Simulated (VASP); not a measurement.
Runs of VASP 6.6.1 on Cu2O. The structure is that of space group Pn-3m (No. 224), or close to it. The cells are those of the table. 

```tsv
level	cell	k mesh	cutoff (eV)	grid for exact exchange (PRECFOCK)	share of exact exchange	screening parameter	gap on the mesh (eV)	pressure (GPa)
r2SCAN	a = 4.289, b = 4.289, c = 4.171 Å, 6 atoms	6 × 6 × 6	660	-	-	-	0.74	(a)
HSE06	a = 4.246 Å, 6 atoms	4 × 4 × 4	520	Normal	0.25	0.2079 1/Å	2.05	3.9
r2SCAN	a = 4.161, b = 4.161, c = 4.394 Å, 6 atoms	6 × 6 × 6	660	-	-	-	0.75	1.6
r2SCAN	a = 4.204, b = 4.204, c = 4.319 Å, 6 atoms	6 × 6 × 6	660	-	-	-	0.77	(b)
```

Alike in all rows: task single point; potentials or basis VASP PAW PBE potentials, release 64 (Cu, O); no spin polarisation; smearing gaussian 0.01 eV.

**Question.** Estimate the missing entries.

**Answer.** (a) 0.5; (b) 1.2.

Caveats: the PAW data sets were made with another functional, which shifts forces and pressure a little; the cell stands under pressure (at least some runs).

A k mesh can miss the band edges.

Wall-clock times with 6 atoms in the input: r2SCAN single point (3 runs), 8.9 to 13 min each on one MPI rank of Intel Xeon 8259CL; HSE06 single point, 32 min on 4 MPI ranks of AMD EPYC 7R13 (Zen 3). This isn't a like-for-like benchmark. The hosts were shared with other jobs.
